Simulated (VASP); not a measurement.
# Ga2SeS (P1) in VASP: notebook

The runs below take Ga2SeS through single point, with LDA.

All numbers are computed with VASP 6.6.1; they aren't measurements. Logs are shortened: lines on timing, memory, paths and dates and some standing lists are left out, and cuts for length are marked.

### Step 1. The cell of the first run

The typed cell holds 8 atoms: a = 3.625 Å, b = 3.625 Å, c = 15.484 Å, α = 90.00°, β = 90.00°, γ = 120.00°.

### Step 2. Single point, LDA (atoms displaced along a vibrational mode)

The input, INCAR:

```
SYSTEM = Ga2SeS
PREC = Accurate ; ENCUT = 500
EDIFF = 1E-6 ; ISMEAR = 0
SIGMA = 0.05 ; LREAL = .FALSE.
LASPH = .TRUE. ; NELM = 120
ALGO = Normal ; ISIF = 2
LWAVE = .FALSE. ; LCHARG = .TRUE.
LELF = .TRUE. ; LVHAR = .TRUE.
NBANDS = 48 ; GGA_COMPAT = .FALSE.
```

The input, KPOINTS:

```
Automatic mesh
0
G
  9 9 2
  0 0 0
```

The input, POSCAR:

```
Ga2SeS
1.0
    3.6247067120      0.0000000000      0.0000000000
   -1.8123533560      3.1390880939      0.0000000000
    0.0000000000      0.0000000000     15.4838738876
Ga Se S
4 2 2
Direct
    0.2782213532      0.6667964623      0.3201595637
    0.7133538180      0.3163538799      0.6798404363
    0.7193307879      0.3339846220      0.8352664845
    0.2809966142      0.6666701822      0.1647335155
    0.6118114272      0.3331534289      0.3978463794
    0.3956079268      0.6816852791      0.6021536206
    0.3843349976      0.6653147148      0.9021282674
    0.6149994716      0.3333542235      0.0978717326
```

Potentials or basis: VASP PAW LDA potentials, release 64 (Ga_d, Se, S).

The run is started by

```sh
cat potpaw_LDA.64/Ga_d/POTCAR potpaw_LDA.64/Se/POTCAR potpaw_LDA.64/S/POTCAR > POTCAR
mpirun -np 1 vasp_std > vasp.out
```

OUTCAR:

```text
SYSTEM = Ga2SeS
   PREC = Accurate
   ENCUT = 500
   EDIFF = 1E-6
   ISMEAR = 0
   LREAL = .FALSE.
   LASPH = .TRUE.
   NELM = 120
   ISIF = 2

 ion  position               nearest neighbor table
   1  0.278  0.667  0.320-   4 2.41   5 2.41   5 2.41   5 2.42
   2  0.713  0.316  0.680-   6 2.33   3 2.41   6 2.46   6 2.46
   3  0.719  0.334  0.835-   7 2.33   7 2.33   7 2.34   2 2.41
   4  0.281  0.667  0.165-   8 2.33   8 2.33   8 2.34   1 2.41
   5  0.612  0.333  0.398-   1 2.41   1 2.41   1 2.42
   6  0.396  0.682  0.602-   2 2.33   2 2.46   2 2.46
   7  0.384  0.665  0.902-   3 2.33   3 2.33   3 2.34
   8  0.615  0.333  0.098-   4 2.33   4 2.33   4 2.34

  LATTYP: Found a hexagonal cell.
 ALAT       =     3.6247067120
 C/A-ratio  =     4.2717591016

  Lattice vectors:

 A1 = (   3.6247067120,   0.0000000000,   0.0000000000)
 A2 = (  -1.8123533560,   3.1390880939,   0.0000000000)
 A3 = (   0.0000000000,   0.0000000000,  15.4838738876)

Analysis of symmetry for initial positions (statically):
=====================================================================
 Subroutine PRICEL returns:
 Original cell was already a primitive cell.

 Routine SETGRP: Setting up the symmetry group for a
 hexagonal supercell.

 Subroutine GETGRP returns: Found  1 space group operations
 (whereof  1 operations were pure point group operations)
 out of a pool of 24 trial point group operations.

The static configuration has the point symmetry C_1 .

Analysis of symmetry for dynamics (positions and initial velocities):
=====================================================================
 Subroutine PRICEL returns:
 Original cell was already a primitive cell.

 Routine SETGRP: Setting up the symmetry group for a
 hexagonal supercell.

 Subroutine GETGRP returns: Found  1 space group operations
 (whereof  1 operations were pure point group operations)
 out of a pool of 24 trial point group operations.

The dynamic configuration has the point symmetry C_1 .

 Subroutine INISYM returns: Found  1 space group operations
 (whereof  1 operations are pure point group operations),
 and found     1 'primitive' translations

----------------------------------------------------------------------------------------

                                     Primitive cell

  volume of cell :     176.1798

  direct lattice vectors                    reciprocal lattice vectors
     3.624706712  0.000000000  0.000000000     0.275884390  0.159281927  0.000000000
    -1.812353356  3.139088094  0.000000000     0.000000000  0.318563854  0.000000000
     0.000000000  0.000000000 15.483873888     0.000000000  0.000000000  0.064583321

  length of vectors
     3.624706712  3.624706712 15.483873888     0.318563854  0.318563854  0.064583321

  position of ions in fractional coordinates (direct lattice)
     0.278221353  0.666796462  0.320159564
     0.713353818  0.316353880  0.679840436
     0.719330788  0.333984622  0.835266484
     0.280996614  0.666670182  0.164733515
     0.611811427  0.333153429  0.397846379
     0.395607927  0.681685279  0.602153621
     0.384334998  0.665314715  0.902128267
     0.614999472  0.333354224  0.097871733

  ion indices of the primitive-cell ions
   primitive index   ion index
                 1           1
                 2           2
                 3           3
                 4           4
                 5           5
                 6           6
                 7           7
                 8           8

----------------------------------------------------------------------------------------

 KPOINTS: Automatic mesh

Automatic generation of k-mesh.
 Grid dimensions read from file:
 generate k-points for:    9    9    2

 Generating k-lattice:

  Cartesian coordinates                     Fractional coordinates (reciprocal lattice)
     0.030653821  0.017697992  0.000000000     0.111111111 -0.000000000  0.000000000
     0.000000000  0.035395984  0.000000000     0.000000000  0.111111111  0.000000000
     0.000000000  0.000000000  0.032291661     0.000000000  0.000000000  0.500000000

  Length of vectors
     0.035395984  0.035395984  0.032291661

  Shift w.r.t. Gamma in fractional coordinates (k-lattice)
     0.000000000  0.000000000  0.000000000

 Subroutine IBZKPT returns following result:
 ===========================================

 Found     82 irreducible k-points:

 Following reciprocal coordinates:
            Coordinates               Weight
  0.000000  0.000000  0.000000      1.000000
  0.111111 -0.000000  0.000000      2.000000
  0.000000  0.111111  0.000000      2.000000
 -0.111111  0.111111  0.000000      2.000000
  0.222222 -0.000000  0.000000      2.000000
  0.000000  0.222222  0.000000      2.000000
[... 16 lines left out ...]
  0.333333  0.111111  0.000000      2.000000
 -0.111111  0.444444  0.000000      2.000000
 [... further k-points ...]
   k-points           NKPTS =     82   k-points in BZ     NKDIM =     82   number of bands    NBANDS=     48
   number of dos      NEDOS =    301   number of ions     NIONS =      8
   total plane-waves  NPLWV =  94080
   dimension x,y,z NGX =    28 NGY =   28 NGZ =  120
   dimension x,y,z NGXF=    56 NGYF=   56 NGZF=  240
   ions per type =               4   2   2
   NGX,Y,Z   is equivalent  to a cutoff of  12.84, 12.84, 12.88 a.u.
   NGXF,Y,Z  is equivalent  to a cutoff of  25.68, 25.68, 25.77 a.u.
 SYSTEM =  Ga2SeS
   PREC   = accura    normal or accurate (medium, high low for compatibility)
   ISTART =      0    job   : 0-new  1-cont  2-samecut
   ICHARG =      2    charge: 1-file 2-atom 10-const
   ISPIN  =      1    spin polarized calculation?
   LNONCOLLINEAR =      F non collinear calculations
   LSORBIT =      F    spin-orbit coupling
   LASPH  =      T    aspherical Exc in radial PAW
   ENCUT  =  500.0 eV  36.75 Ry    6.06 a.u.   6.61  6.61 28.23*2*pi/ulx,y,z
   NELM   =    120;   NELMIN=  2; NELMDL= -5     # of ELM steps
   EDIFF  = 0.1E-05   stopping-criterion for ELM
   LREAL  =      F    real-space projection
   EDIFFG = 0.1E-04   stopping-criterion for IOM
   NSW    =      0    number of steps for IOM
   IBRION =     -1    ionic relax: 0-MD 1-quasi-New 2-CG
   NFREE  =      0    steps in history (QN), initial steepest desc. (CG)
   ISIF   =      2    stress and relaxation
   ISYM   =      2    0-nonsym 1-usesym 2-fastsym
   POTIM  = 0.5000    time-step for ionic-motion
   TEBEG  =    0.0;   TEEND  =   0.0 temperature during run
   PSTRESS=    0.0 pullay stress
   NELECT =      76.0000    total number of electrons
   NUPDOWN=      -1.0000    fix difference up-down
   EMIN   =  10.00;   EMAX   =-10.00  energy-range for DOS
   EFERMI =   0.00;   METHOD = LEGACY
   ISMEAR =     0;   SIGMA  =   0.05  broadening in eV -4-tet -1-fermi 0-gaus
   EFERMI_NEDOS =   21; number of points for ismear=-14 and -15
   IALGO  =     38    algorithm
   IMIX   =      4    mixing-type and parameters
     AMIX     =   0.40;   BMIX     =  1.00
     AMIX_MAG =   1.60;   BMIX_MAG =  1.00
  volume/ion in A,a.u.               =      22.02       148.61
  Fermi-wavevector in a.u.,A,eV,Ry     =   1.236974  2.337543 20.818350  1.530106
  Thomas-Fermi vector in A             =   2.371561
   LORBIT       =      0    0 simple, 1 ext, 2 COOP (PROOUT), +10 PAW based schemes
   GGA     = CA    functional components
   LHFCALC =     F    Hartree Fock is set to
   AEXX    =    0.0000 exact exchange contribution
   IVDW    =     0    specifies the selected vdW correction
   LEPSILON=     F    determine dielectric tensor
   LRPA    =     F    only Hartree local field effects (RPA)
 non-spin polarized calculation
 Gauss-broadening in eV      SIGMA  =   0.05
  energy-cutoff  :      500.00
  volume of cell :      176.18
 maximum number of plane-waves:      4532
   NGX = 13   NGY = 13   NGZ = 57

 number of electron      75.9999999 magnetization

 Free energy of the ion-electron system (eV)
  ---------------------------------------------------
  ext. energy  EPLUGINS =         0.00000000
  ---------------------------------------------------
  free energy    TOTEN  =       -36.74565645 eV

  energy without entropy =      -36.74565645  energy(sigma->0) =      -36.74565645

 E-fermi :   4.1860     XC(G=0):  -9.9532

 val. band max:        3.9801618711   @ k =   0.0000   0.0000   0.0000
 cond. band min:       5.1470842893   @ k =   0.4444  -0.0000   0.0000
 fundamental gap:      1.1669224182
 Fermi energy:         4.1859948524

 k-point     1 :       0.0000    0.0000    0.0000
  band No.  band energies     occupation
      1     -11.3782      2.00000
      2     -11.3735      2.00000
      3     -11.2651      2.00000
      4     -11.2643      2.00000
      5     -11.2616      2.00000
      6     -11.2610      2.00000
[... 40 lines left out ...]
     47       9.4018      0.00000
     48       9.5383      0.00000

 k-point     2 :       0.1111   -0.0000    0.0000
  band No.  band energies     occupation
      1     -11.3908      2.00000
      2     -11.3843      2.00000
      3     -11.2908      2.00000
      4     -11.2855      2.00000
      5     -11.2600      2.00000
      6     -11.2555      2.00000
[... 40 lines left out ...]
     47       8.9586      0.00000
     48       9.3086      0.00000

 k-point     3 :       0.0000    0.1111    0.0000
  band No.  band energies     occupation
      1     -11.3907      2.00000
      2     -11.3843      2.00000
      3     -11.2910      2.00000
      4     -11.2853      2.00000
      5     -11.2589      2.00000
      6     -11.2559      2.00000
[... 40 lines left out ...]
     47       9.0565      0.00000
     48       9.3888      0.00000

 k-point     4 :      -0.1111    0.1111    0.0000
  band No.  band energies     occupation
      1     -11.3906      2.00000
      2     -11.3842      2.00000
      3     -11.2902      2.00000
      4     -11.2851      2.00000
      5     -11.2604      2.00000
      6     -11.2560      2.00000
[... 958 lines left out ...]
     47       8.9100      0.00000
     48       9.1348      0.00000

 k-point    23 :       0.3333    0.1111    0.0000
  band No.  band energies     occupation
      1     -11.5098      2.00000
      2     -11.4989      2.00000
      3     -11.3377      2.00000
      4     -11.3139      2.00000
      5     -11.3059      2.00000
      6     -11.3024      2.00000
[... 40 lines left out ...]
     47       8.6127      0.00000
     48       8.7437      0.00000

 k-point    24 :      -0.1111    0.4444    0.0000
  band No.  band energies     occupation
      1     -11.5077      2.00000
      2     -11.5003      2.00000
      3     -11.3503      2.00000
      4     -11.3147      2.00000
      5     -11.3070      2.00000
      6     -11.3023      2.00000
[... 40 lines left out ...]
     47       8.6223      0.00000
     48       8.9371      0.00000

 [... further k-points ...]

------------------------ aborting loop because EDIFF is reached ----------------------------------------

  FORCE on cell =-STRESS in cart. coord.  units (eV):
  Direction    XX          YY          ZZ          XY          YZ          ZX
  --------------------------------------------------------------------------------------
  -------------------------------------------------------------------------------------
  Total       -0.2540245      0.8446708      0.4579134     -0.1039653      0.9366156      0.0892493
  in kB       -2.3100969      7.6814295      4.1642607     -0.9454599      8.5175753      0.8116328
  external PRESSURE =       3.1785311 kB  Pullay stress =       0.0000000 kB

 VOLUME and BASIS-vectors are now :
 -----------------------------------------------------------------------------
  energy-cutoff  :      500.00
  volume of cell :      176.18
      direct lattice vectors                 reciprocal lattice vectors
     3.624706712  0.000000000  0.000000000     0.275884390  0.159281927  0.000000000
    -1.812353356  3.139088094  0.000000000     0.000000000  0.318563854  0.000000000
     0.000000000  0.000000000 15.483873888     0.000000000  0.000000000  0.064583321

 POSITION                                       TOTAL-FORCE (eV/Angst)
 -----------------------------------------------------------------------------------
     -0.20000      2.09313      4.95731         0.021087     -0.005037     -0.032407
      2.01235      0.99306     10.52656        -0.020245      0.762898      0.134683
      2.00206      1.04841     12.93316        -0.019289     -0.025104     -0.011397
     -0.18971      2.09274      2.55071         0.019437      0.000600      0.007379
      1.61385      1.04580      6.16020         0.019882     -0.004680      0.031941
      0.19851      2.13987      9.32367        -0.021187     -0.752374     -0.130137
      0.18732      2.08848     13.96844        -0.008153      0.039178      0.005767
      1.62504      1.04643      1.51543         0.008468     -0.015480     -0.005829
 -----------------------------------------------------------------------------------
    total drift:                               -0.000433      0.000755     -0.000257

  FREE ENERGIE OF THE ION-ELECTRON SYSTEM (eV)
  ---------------------------------------------------
  free  energy   TOTEN  =       -36.7456564465 eV

  energy  without entropy=      -36.7456564465  energy(sigma->0) =      -36.74565645
```

Run time: 31 min. Hardware: 1 thread of AMD EPYC 7R13, shared host; peak memory 0.57 GiB.

Results:

| Quantity | Value |
| --- | --- |
| Free energy | -36.7457 eV |
| Pressure | 0.3 GPa |
| Largest force | 0.775 eV/Å |
| Band gap on the k mesh | 1.17 eV (least direct gap 1.22 eV) |

Forces in eV/Å, atoms in the order of the input:
```
Ga   0.021 -0.005 -0.032
Ga  -0.020  0.763  0.135
Ga  -0.019 -0.025 -0.011
Ga   0.019  0.001  0.007
Se   0.020 -0.005  0.032
Se  -0.021 -0.752 -0.130
S   -0.008  0.039  0.006
S    0.008 -0.015 -0.006
```

Stress tensor (GPa, compression positive):
```
-0.23 -0.09  0.08
-0.09  0.77  0.85
 0.08  0.85  0.42
```

Caveat: the cell differs from its parent crystal (atoms displaced along a vibrational mode); an odd mesh through Γ misses points on the zone boundary, where band edges can lie.

(Continued in part 2 of 3.)
